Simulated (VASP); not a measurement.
# Te2Mo in VASP: a series of runs

Runs on Te2Mo. Level: PBE+D3(BJ). Tasks: single point.

Program: VASP 6.6.1. These are calculated values, not measurements. Logs are shortened: lines on timing, memory, paths and dates and some standing lists are left out, and cuts for length are marked.

### 1 The cell of the first run

The cell holds a slab with vacuum, 3 atoms: a = 3.444 Å, b = 3.444 Å, c = 32.000 Å, α = 90.00°, β = 90.00°, γ = 120.00°.

### 2 Single point, PBE+D3(BJ)

Input file INCAR:

```
PREC     = Accurate       # precision mode
ENCUT    = 400            # plane-wave cutoff, eV
EDIFF    = 1E-6           # SCF threshold, eV
ISMEAR   = 0              # smearing method
SIGMA    = 0.1            # smearing width, eV
LREAL    = False          # projectors in reciprocal space
LASPH    = True           # aspherical terms in the spheres
NELM     = 120            # most SCF steps
ALGO     = Normal         # electronic algorithm
ISIF     = 2              # what is computed and relaxed
LWAVE    = False          # write WAVECAR
LCHARG   = False          # write CHGCAR
LDIPOL   = True         
IDIPOL   = 3            
DIPOL    = 0.5 0.5 0.500
GGA      = PE             # functional
IVDW     = 12             # dispersion correction
NBANDS   = 20             # bands
GGA_COMPAT= False        
NELMDL   = -8
```

Input file KPOINTS:

```
Automatic mesh
0
Gamma
  15 15 1
```

Input file POSCAR:

```
Te2Mo
1.0
    3.4440000000      0.0000000000      0.0000000000
   -1.7220000000      2.9825914906      0.0000000000
    0.0000000000      0.0000000000     32.0000000000
Mo Te
1 2
Direct
    0.0000000000      0.0000000000      0.5000000000
    0.3333333333      0.6666666667      0.5586718750
    0.6666666667      0.3333333333      0.4413281250
```

Potentials or basis: VASP PAW PBE potentials, release 64 (Mo_sv, Te).

Command:

```bash
> cat potpaw_PBE.64/Mo_sv/POTCAR potpaw_PBE.64/Te/POTCAR > POTCAR
> mpirun -np 1 vasp_std > vasp.out
```

OUTCAR:

```text
PREC = Accurate
   ENCUT = 400
   EDIFF = 1E-6
   ISMEAR = 0
   LREAL = False
   LASPH = True
   NELM = 120
   ISIF = 2
   GGA = PE
   IVDW = 12
   NELMDL = -8
 IVDW          = 12

 ion  position               nearest neighbor table
   1  0.000  0.000  0.500-   2 2.73   3 2.73   2 2.73   3 2.73   3 2.73   2 2.73
   2  0.333  0.667  0.559-   1 2.73   1 2.73   1 2.73
   3  0.667  0.333  0.441-   1 2.73   1 2.73   1 2.73

  LATTYP: Found a hexagonal cell.
 ALAT       =     3.4440000000
 C/A-ratio  =     9.2915214866

  Lattice vectors:

 A1 = (   3.4440000000,   0.0000000000,   0.0000000000)
 A2 = (  -1.7220000000,   2.9825914906,   0.0000000000)
 A3 = (   0.0000000000,   0.0000000000,  32.0000000000)

Analysis of symmetry for initial positions (statically):
=====================================================================
 Subroutine PRICEL returns:
 Original cell was already a primitive cell.

 Routine SETGRP: Setting up the symmetry group for a
 hexagonal supercell.

 Subroutine GETGRP returns: Found 12 space group operations
 (whereof 12 operations were pure point group operations)
 out of a pool of 24 trial point group operations.

The static configuration has the point symmetry D_3d.

Analysis of symmetry for dynamics (positions and initial velocities):
=====================================================================
 Subroutine PRICEL returns:
 Original cell was already a primitive cell.

 Routine SETGRP: Setting up the symmetry group for a
 hexagonal supercell.

 Subroutine GETGRP returns: Found 12 space group operations
 (whereof 12 operations were pure point group operations)
 out of a pool of 24 trial point group operations.

The dynamic configuration has the point symmetry D_3d.

 Subroutine INISYM returns: Found 12 space group operations
 (whereof 12 operations are pure point group operations),
 and found     1 'primitive' translations

----------------------------------------------------------------------------------------

                                     Primitive cell

  volume of cell :     328.7054

  direct lattice vectors                    reciprocal lattice vectors
     3.444000000  0.000000000  0.000000000     0.290360046  0.167639451  0.000000000
    -1.722000000  2.982591491  0.000000000     0.000000000  0.335278902  0.000000000
     0.000000000  0.000000000 32.000000000     0.000000000  0.000000000  0.031250000

  length of vectors
     3.444000000  3.444000000 32.000000000     0.335278902  0.335278902  0.031250000

  position of ions in fractional coordinates (direct lattice)
     0.000000000  0.000000000  0.500000000
     0.333333333  0.666666667  0.558671875
     0.666666667  0.333333333  0.441328125

  ion indices of the primitive-cell ions
   primitive index   ion index
                 1           1
                 2           2
                 3           3

----------------------------------------------------------------------------------------

 KPOINTS: Automatic mesh

Automatic generation of k-mesh.
 Grid dimensions read from file:
 generate k-points for:   15   15    1

 Generating k-lattice:

  Cartesian coordinates                     Fractional coordinates (reciprocal lattice)
     0.019357336  0.011175963  0.000000000     0.066666667  0.000000000  0.000000000
     0.000000000  0.022351927  0.000000000     0.000000000  0.066666667  0.000000000
     0.000000000  0.000000000  0.031250000     0.000000000  0.000000000  1.000000000

  Length of vectors
     0.022351927  0.022351927  0.031250000

  Shift w.r.t. Gamma in fractional coordinates (k-lattice)
     0.000000000  0.000000000  0.000000000

 Subroutine IBZKPT returns following result:
 ===========================================

 Found     27 irreducible k-points:

 Following reciprocal coordinates:
            Coordinates               Weight
  0.000000  0.000000  0.000000      1.000000
  0.066667  0.000000  0.000000      6.000000
  0.133333  0.000000  0.000000      6.000000
  0.200000  0.000000  0.000000      6.000000
  0.266667  0.000000  0.000000      6.000000
  0.333333  0.000000  0.000000      6.000000
[... 16 lines left out ...]
  0.333333  0.200000  0.000000     12.000000
  0.400000  0.200000  0.000000      6.000000
 [... further k-points ...]
   k-points           NKPTS =     27   k-points in BZ     NKDIM =     27   number of bands    NBANDS=     20
   number of dos      NEDOS =    301   number of ions     NIONS =      3
   total plane-waves  NPLWV = 120960
   dimension x,y,z NGX =    24 NGY =   24 NGZ =  210
   dimension x,y,z NGXF=    48 NGYF=   48 NGZF=  420
   ions per type =               1   2
   NGX,Y,Z   is equivalent  to a cutoff of  11.59, 11.59, 10.91 a.u.
   NGXF,Y,Z  is equivalent  to a cutoff of  23.17, 23.17, 21.82 a.u.
 SYSTEM =  unknown system
   PREC   = accura    normal or accurate (medium, high low for compatibility)
   ISTART =      0    job   : 0-new  1-cont  2-samecut
   ICHARG =      2    charge: 1-file 2-atom 10-const
   ISPIN  =      1    spin polarized calculation?
   LNONCOLLINEAR =      F non collinear calculations
   LSORBIT =      F    spin-orbit coupling
   LASPH  =      T    aspherical Exc in radial PAW
   ENCUT  =  400.0 eV  29.40 Ry    5.42 a.u.   5.62  5.62 52.18*2*pi/ulx,y,z
   NELM   =    120;   NELMIN=  2; NELMDL= -8     # of ELM steps
   EDIFF  = 0.1E-05   stopping-criterion for ELM
   LREAL  =      F    real-space projection
   EDIFFG = 0.1E-04   stopping-criterion for IOM
   NSW    =      0    number of steps for IOM
   IBRION =     -1    ionic relax: 0-MD 1-quasi-New 2-CG
   NFREE  =      0    steps in history (QN), initial steepest desc. (CG)
   ISIF   =      2    stress and relaxation
   ISYM   =      2    0-nonsym 1-usesym 2-fastsym
   POTIM  = 0.5000    time-step for ionic-motion
   TEBEG  =    0.0;   TEEND  =   0.0 temperature during run
   PSTRESS=    0.0 pullay stress
   NELECT =      26.0000    total number of electrons
   NUPDOWN=      -1.0000    fix difference up-down
   EMIN   =  10.00;   EMAX   =-10.00  energy-range for DOS
   EFERMI =   0.00;   METHOD = LEGACY
   ISMEAR =     0;   SIGMA  =   0.10  broadening in eV -4-tet -1-fermi 0-gaus
   EFERMI_NEDOS =   21; number of points for ismear=-14 and -15
   IALGO  =     38    algorithm
   IMIX   =      4    mixing-type and parameters
     AMIX     =   0.40;   BMIX     =  1.00
     AMIX_MAG =   1.60;   BMIX_MAG =  1.00
  volume/ion in A,a.u.               =     109.57       739.40
  Fermi-wavevector in a.u.,A,eV,Ry     =   0.702744  1.327993  6.719220  0.493849
  Thomas-Fermi vector in A             =   1.787526
   LORBIT       =      0    0 simple, 1 ext, 2 COOP (PROOUT), +10 PAW based schemes
   GGA     = PE    functional components
   LHFCALC =     F    Hartree Fock is set to
   AEXX    =    0.0000 exact exchange contribution
   IVDW    =    12    specifies the selected vdW correction
   LEPSILON=     F    determine dielectric tensor
   LRPA    =     F    only Hartree local field effects (RPA)
 non-spin polarized calculation
 Gauss-broadening in eV      SIGMA  =   0.10
  energy-cutoff  :      400.00
  volume of cell :      328.71
 maximum number of plane-waves:      6045
 NGX is ok and might be reduce to    24
   NGX = 11   NGY = 11   NGZ =105

 number of electron      26.0000002 magnetization

 dipolmoment           0.000000      0.000000     -0.000000 electrons x Angstroem

 Free energy of the ion-electron system (eV)
  ---------------------------------------------------
  ext. energy  EPLUGINS =         0.00000000
  ---------------------------------------------------
  free energy    TOTEN  =       -17.49181014 eV

  energy without entropy =      -17.48824270  energy(sigma->0) =      -17.49002642

 E-fermi :  -1.2504     XC(G=0):  -2.7423

 val. band max:       -1.3472771444   @ k =   0.2667   0.2667   0.0000
 cond. band min:      -1.1991898215   @ k =   0.2000   0.2000   0.0000
 fundamental gap:      0.1480873229
 Fermi energy:        -1.2504017323

 k-point     1 :       0.0000    0.0000    0.0000
  band No.  band energies     occupation
      1     -62.5531      2.00000
      2     -36.7047      2.00000
      3     -36.5887      2.00000
      4     -36.5887      2.00000
      5     -14.7070      2.00000
      6     -13.9389      2.00000
[... 12 lines left out ...]
     19       2.5000      0.00000
     20       2.9738      0.00000

 k-point     2 :       0.0667    0.0000    0.0000
  band No.  band energies     occupation
      1     -62.5526      2.00000
      2     -36.7032      2.00000
      3     -36.5956      2.00000
      4     -36.5903      2.00000
      5     -14.6377      2.00000
      6     -13.8909      2.00000
[... 12 lines left out ...]
     19       2.5189      0.00000
     20       3.0502      0.00000

 k-point     3 :       0.1333    0.0000    0.0000
  band No.  band energies     occupation
      1     -62.5510      2.00000
      2     -36.6991      2.00000
      3     -36.6149      2.00000
      4     -36.5948      2.00000
      5     -14.4330      2.00000
      6     -13.7497      2.00000
[... 12 lines left out ...]
     19       2.7629      0.00000
     20       3.2754      0.00000

 k-point     4 :       0.2000    0.0000    0.0000
  band No.  band energies     occupation
      1     -62.5487      2.00000
      2     -36.6931      2.00000
      3     -36.6433      2.00000
      4     -36.6015      2.00000
      5     -14.1038      2.00000
      6     -13.5237      2.00000
[... 429 lines left out ...]
 k-point    23 :       0.3333    0.2000    0.0000
  band No.  band energies     occupation
      1     -62.5398      2.00000
      2     -36.7235      2.00000
      3     -36.6695      2.00000
      4     -36.6561      2.00000
      5     -12.3694      2.00000
      6     -12.1965      2.00000
[... 12 lines left out ...]
     19       4.1126      0.00000
     20       5.0858      0.00000

 k-point    24 :       0.4000    0.2000    0.0000
  band No.  band energies     occupation
      1     -62.5394      2.00000
      2     -36.7265      2.00000
      3     -36.6681      2.00000
      4     -36.6598      2.00000
      5     -12.2833      2.00000
      6     -12.0488      2.00000
[... 12 lines left out ...]
     19       3.8201      0.00000
     20       5.3684      0.00000

 [... further k-points ...]

------------------------ aborting loop because EDIFF is reached ----------------------------------------

 vacuum level on the upper side and lower side of the slab       (xc-potential included)        -0.007        -0.007

 Edisp (eV)   -1.22883

 E8    (eV) :    -0.5976

  FORCE on cell =-STRESS in cart. coord.  units (eV):
  Direction    XX          YY          ZZ          XY          YZ          ZX
  --------------------------------------------------------------------------------------
  -------------------------------------------------------------------------------------
  Total      -0.10514    -0.10514    -0.03099    -0.00000    -0.00000    -0.00000
  in kB      -0.51245    -0.51245    -0.15106    -0.00000    -0.00000    -0.00000
  external pressure =       -0.39 kB  Pullay stress =        0.00 kB

 VOLUME and BASIS-vectors are now :
 -----------------------------------------------------------------------------
  energy-cutoff  :      400.00
  volume of cell :      328.71
      direct lattice vectors                 reciprocal lattice vectors
     3.444000000  0.000000000  0.000000000     0.290360046  0.167639451  0.000000000
    -1.722000000  2.982591491  0.000000000     0.000000000  0.335278902  0.000000000
     0.000000000  0.000000000 32.000000000     0.000000000  0.000000000  0.031250000

 POSITION                                       TOTAL-FORCE (eV/Angst)
 -----------------------------------------------------------------------------------
      0.00000      0.00000     16.00000         0.000000      0.000000      0.000000
     -0.00000      1.98839     17.87750        -0.000000     -0.000000      0.021686
      1.72200      0.99420     14.12250         0.000000      0.000000     -0.021686
 -----------------------------------------------------------------------------------
    total drift:                                0.000000     -0.000000      0.000000

  FREE ENERGIE OF THE ION-ELECTRON SYSTEM (eV)
  ---------------------------------------------------
  free  energy   TOTEN  =       -18.7206372605 eV

  energy  without entropy=      -18.7170698192  energy(sigma->0) =      -18.71885354

 vacuum level on the upper side and lower side of the slab         2.924         2.924
```

Run time: 2.9 min. Hardware: 1 thread of Intel Xeon 8481C, shared host; peak memory 0.41 GiB.

Results:

```
Free energy                : -18.7206 eV
Largest force              : 0.022 eV/Å
Band gap on the k mesh     : zero (bands 13 and 14 overlap by 0.07 eV)
Dispersion energy per atom : -0.410 eV
```

Forces in eV/Å, atoms in the order of the input:
```
Mo   0.000  0.000  0.000
Te   0.000  0.000  0.022
Te   0.000  0.000 -0.022
```

Caveat: spin-orbit coupling is left out, which moves the levels of the heavy elements.

### 3 Single point, PBE+D3(BJ)

This run uses another cell than the first one.

Input file INCAR:

```
SYSTEM = Te2Mo
PREC     = Accurate       ! precision mode
ENCUT    = 400            ! plane-wave cutoff, eV
EDIFF    = 1E-6           ! SCF threshold, eV
ISMEAR   = 0              ! smearing method
SIGMA    = 0.1            ! smearing width, eV
LREAL    = .FALSE.        ! projectors in reciprocal space
LASPH    = .TRUE.         ! aspherical terms in the spheres
NELM     = 120            ! most SCF steps
ALGO     = Normal         ! electronic algorithm
ISIF     = 2              ! what is computed and relaxed
LWAVE    = .FALSE.        ! write WAVECAR
LCHARG   = .FALSE.        ! write CHGCAR
LDIPOL   = .TRUE.       
IDIPOL   = 3            
DIPOL    = 0.5 0.5 0.500
GGA      = PE             ! functional
IVDW     = 12             ! dispersion correction
NBANDS   = 20             ! bands
GGA_COMPAT= .FALSE.      
NELMDL   = -8
```

Input file KPOINTS:

```
Automatic mesh
0
G
  15 15 1
  0 0 0
```

Input file POSCAR:

```
Te2Mo
1.0
    3.5820000000      0.0000000000      0.0000000000
   -1.7910000000      3.1021029964      0.0000000000
    0.0000000000      0.0000000000     32.0000000000
Mo Te
1 2
Direct
    0.0000000000      0.0000000000      0.5000000000
    0.3333333333      0.6666666667      0.5540937500
    0.6666666667      0.3333333333      0.4459062500
```

Potentials or basis: VASP PAW PBE potentials, release 64 (Mo_sv, Te).

Command:

```bash
> cat potpaw_PBE.64/Mo_sv/POTCAR potpaw_PBE.64/Te/POTCAR > POTCAR
> mpirun -np 1 vasp_std > vasp.out
```

Wall time 3.5 min (1 thread of Intel Xeon 8481C, shared host); peak memory 0.4 GiB.

It converged, with:

| Item | Value |
| --- | --- |
| Free energy | -18.5507 eV |
| Largest force | 1.013 eV/Å |
| Band gap on the k mesh | zero (bands 13 and 14 overlap by 0.03 eV) |
| Dispersion energy per atom | -0.392 eV |

Forces on the atoms (eV/Å):
```
Mo   0.000  0.000  0.000
Te   0.000  0.000  1.013
Te   0.000  0.000 -1.013
```

Levels at points of the mesh, in eV from the Fermi level:
| k point | band 10 | band 11 | band 12 | band 13 | band 14 | band 15 | band 16 | band 17 |
| --- | --- | --- | --- | --- | --- | --- | --- | --- |
| (0.00, 0.00, 0.00) | -2.43 | -1.09 | -1.09 | -1.01 | 0.89 | 0.89 | 3.54 | 3.54 |

Caveat: spin-orbit coupling is left out, which moves the levels of the heavy elements.

### 4 Single point, PBE+D3(BJ)

This run uses another cell than the first one.

Input file INCAR:

```
SYSTEM = Te2Mo
ALGO = Normal
DIPOL = 0.5 0.5 0.500
EDIFF = 1E-6
ENCUT = 400
GGA = PE
GGA_COMPAT = .FALSE.
IDIPOL = 3
ISIF = 2
ISMEAR = 0
IVDW = 12
LASPH = .TRUE.
LCHARG = .FALSE.
LDIPOL = .TRUE.
LREAL = .FALSE.
LWAVE = .FALSE.
NBANDS = 20
NELM = 120
NELMDL = -8
PREC = Accurate
SIGMA = 0.1
```

Input file KPOINTS:

```
k-points
0
G
  15 15 1
  0 0 0
```

Input file POSCAR:

```
Te2Mo
1.0
    3.3070000000      0.0000000000      0.0000000000
   -1.6535000000      2.8639460103      0.0000000000
    0.0000000000      0.0000000000     32.0000000000
Mo Te
1 2
Direct
    0.0000000000      0.0000000000      0.5000000000
    0.3333333333      0.6666666667      0.5571562500
    0.6666666667      0.3333333333      0.4428437500
```

Command:

```bash
> cat potpaw_PBE.64/Mo_sv/POTCAR potpaw_PBE.64/Te/POTCAR > POTCAR
> mpirun -np 1 vasp_std > vasp.out
```

It took 4.4 min on 1 thread of Intel Xeon 8481C, shared host; peak memory 0.39 GiB.

It converged, with:

```
Free energy                : -18.4421 eV
Largest force              : 1.598 eV/Å
Band gap on the k mesh     : zero (filled and empty bands overlap)
Dispersion energy per atom : -0.449 eV
```

Forces in eV/Å, atoms in the order of the input:
```
Mo   0.000  0.000  0.000
Te   0.000  0.000  1.598
Te   0.000  0.000 -1.598
```

Levels at points of the mesh, in eV from the Fermi level:
```csv
k point,band 10,band 11,band 12,band 13,band 14,band 15,band 16,band 17
"(0.00, 0.00, 0.00)",-2.51,-1.80,-0.78,-0.78,2.27,2.27,3.43,3.59
```

Caveat: spin-orbit coupling is left out, which moves the levels of the heavy elements.

### 5 Single point, PBE+D3(BJ)

This run uses another cell than the first one.

Input file INCAR:

```
PREC = Accurate
ENCUT = 400
EDIFF = 1E-6
ISMEAR = 0
SIGMA = 0.1
LREAL = False
LASPH = True
NELM = 120
ALGO = Normal
ISIF = 2
LWAVE = False
LCHARG = False
LDIPOL = True
IDIPOL = 3
DIPOL = 0.5 0.5 0.500
GGA = PE
IVDW = 12
NBANDS = 20
GGA_COMPAT = False
NELMDL = -8
```

Input file KPOINTS:

```
regular mesh
0
Gamma
  15 15 1
```

Input file POSCAR:

```
Te2Mo
1.0
    3.2380000000      0.0000000000      0.0000000000
   -1.6190000000      2.8041902575      0.0000000000
    0.0000000000      0.0000000000     32.0000000000
Mo Te
1 2
Direct
    0.0000000000      0.0000000000      0.5000000000
    0.3333333333      0.6666666667      0.5586718750
    0.6666666667      0.3333333333      0.4413281250
```

Command:

```bash
> cat potpaw_PBE.64/Mo_sv/POTCAR potpaw_PBE.64/Te/POTCAR > POTCAR
> mpirun -np 1 vasp_std > vasp.out
```

It took 4.1 min on 1 thread of Intel Xeon (Emerald Rapids), shared host; peak memory 0.39 GiB.

The run converged. Its results:

```
Free energy                : -18.3313 eV
Largest force              : 1.320 eV/Å
Band gap on the k mesh     : zero (filled and empty bands touch)
Dispersion energy per atom : -0.464 eV
```

Forces in eV/Å, atoms in the order of the input:
```
Mo   0.000  0.000  0.000
Te   0.000  0.000  1.320
Te   0.000  0.000 -1.320
```

Levels at points of the mesh, in eV from the Fermi level:
```csv
k point,band 11,band 12,band 13,band 14,band 15,band 16
"(0.00, 0.00, 0.00)",-2.03,-0.55,-0.55,2.78,2.78,3.36
```

Caveat: spin-orbit coupling is left out, which moves the levels of the heavy elements.

### 6 Overview

| cell | gap on the mesh (eV) | largest force (eV/Å) |
| --- | --- | --- |
| a = 3.444, b = 3.444, c = 32.000 Å, angles 90.0, 90.0, 120.0°, 3 atoms, atomic positions A | none | 0.02 |
| a = 3.582, b = 3.582, c = 32.000 Å, angles 90.0, 90.0, 120.0°, 3 atoms, atomic positions B | none | 1.01 |
| a = 3.307, b = 3.307, c = 32.000 Å, angles 90.0, 90.0, 120.0°, 3 atoms, atomic positions C | none | 1.60 |
| a = 3.238, b = 3.238, c = 32.000 Å, angles 90.0, 90.0, 120.0°, 3 atoms, atomic positions A | none | 1.32 |

Alike in all rows: task single point; level PBE+D3(BJ); potentials or basis VASP PAW PBE potentials, release 64 (Mo_sv, Te); no spin polarisation; k mesh 15 × 15 × 1; cutoff (eV) 400; smearing gaussian 0.1 eV.

Caveats: spin-orbit coupling is left out, which moves the levels of the heavy elements.

Total energies depend on the potentials used, so only differences within one code and one set of settings carry meaning.

The gap in the log of VASP goes by the Fermi energy; the results here count the filled bands.